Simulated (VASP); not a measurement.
Input of a VASP 6.6.1 run:

File INCAR:

```
PREC = Accurate
ENCUT = 520
EDIFF = 1E-6
ISMEAR = 0
SIGMA = 0.01
LREAL = Auto
LASPH = T
NELM = 80
ALGO = Normal
ISIF = 2
LWAVE = F
LCHARG = F
GGA = PE
IVDW = 12
NBANDS = 124
NELECT = 206.0
LUSENCCL = F
```

File KPOINTS:

```
Automatic mesh
0
Gamma
  2 2 2
  0.5 0.5 0.5
```

Contents of POSCAR:

```
Hf5S9
1.0
    0.0000000000      6.2455376308     -5.7703876601
    5.4087942486     -3.1227688154     -5.7703876601
   -5.4087942486     -3.1227688154     -5.7703876601
Hf S
10 18
Direct
   -0.0095095934      0.3128605924      0.6569154899
    0.3540806893      0.0225024914      0.6674178833
   -0.0095612828      0.6587651762      0.3109289858
    0.6443517500      0.6588443089      0.6569320205
    0.3361234858      0.3244618226      0.3226124438
    0.0008830611      0.0224623061      1.0205558642
    0.6560179196      0.0045654489      0.3225240286
    0.3541195443      0.6693262878      1.0206064323
    0.6560930503      0.3244178161      1.0026075897
    1.0247520872      0.6929903464      0.6912454496
    0.8511594008      0.2070378305      0.2051628087
    0.1910253094      0.8593752329      0.2096792061
    0.8530286612      0.5214696927      0.8628304416
    0.5386760551      0.5194560299      0.2051476971
    0.1910885165      0.2115336703      0.8575615449
    0.8530941878      0.8646032634      0.5196110481
    0.5431754944      0.8594277107      0.8575412167
    0.1963718600      0.5214487573      0.5195354611
    0.5387128155      0.2070571087      0.5176057570
    0.1462867313      0.1272058453      0.4715020582
    0.4589808760      0.8146304658      0.4713697335
    0.1463034216      0.4733102420      0.1253889881
    0.7988577849      0.4672065530      0.4654013505
    0.4613765565      0.1296983478      0.1278972949
    0.1603067830      0.8286412864      0.8267752866
    0.8049316823      0.8146206910      0.1254677570
    0.4589529250      0.4732766680      0.8128021692
    0.8050188217      0.1272301853      0.8127538767
```

Potentials or basis: VASP PAW PBE potentials, release 64 (Hf_pv, S).

The run is started by

```bash
$ cat potpaw_PBE.64/Hf_pv/POTCAR potpaw_PBE.64/S/POTCAR > POTCAR
$ mpirun -np 1 vasp_std > vasp.out
```

Question: What does it give for the largest force?

Answer: 0.079 eV/Å.

Question: What does it give for the dispersion energy per atom?

Answer: -0.359 eV.

Forces in eV/Å, atoms in the order of the input:
```
Hf  -0.014  0.005 -0.007
Hf   0.006  0.004  0.011
Hf   0.012  0.008 -0.007
Hf  -0.003 -0.009 -0.006
Hf  -0.001  0.015  0.008
Hf  -0.001 -0.006  0.007
Hf   0.009 -0.003  0.000
Hf  -0.009  0.002  0.010
Hf  -0.015 -0.007  0.001
Hf   0.003 -0.001  0.031
S    0.000  0.009  0.070
S    0.002  0.001  0.062
S    0.025  0.014  0.037
S    0.009 -0.005  0.068
S   -0.002  0.000  0.063
S   -0.023  0.013  0.035
S    0.000 -0.003  0.065
S    0.000 -0.031  0.035
S   -0.011 -0.007  0.071
S    0.005 -0.006 -0.067
S   -0.004  0.003 -0.066
S   -0.004 -0.006 -0.066
S    0.002  0.002 -0.066
S    0.004 -0.002 -0.079
S   -0.001  0.003 -0.017
S   -0.006  0.001 -0.063
S    0.006  0.006 -0.065
S    0.009  0.001 -0.064
```

Caveat: the cell carries a net charge on a neutralising background, which shifts energy and pressure; the cell differs from its parent crystal (with an interstitial atom, then relaxed in part).

Cost: the PBE+D3(BJ) single point behind this (28 atoms in its input) took 72 s of wall time on one NVIDIA H100 GPU, with one MPI rank of AMD EPYC 7R13 (Zen 3). The host and GPU were shared with other jobs.
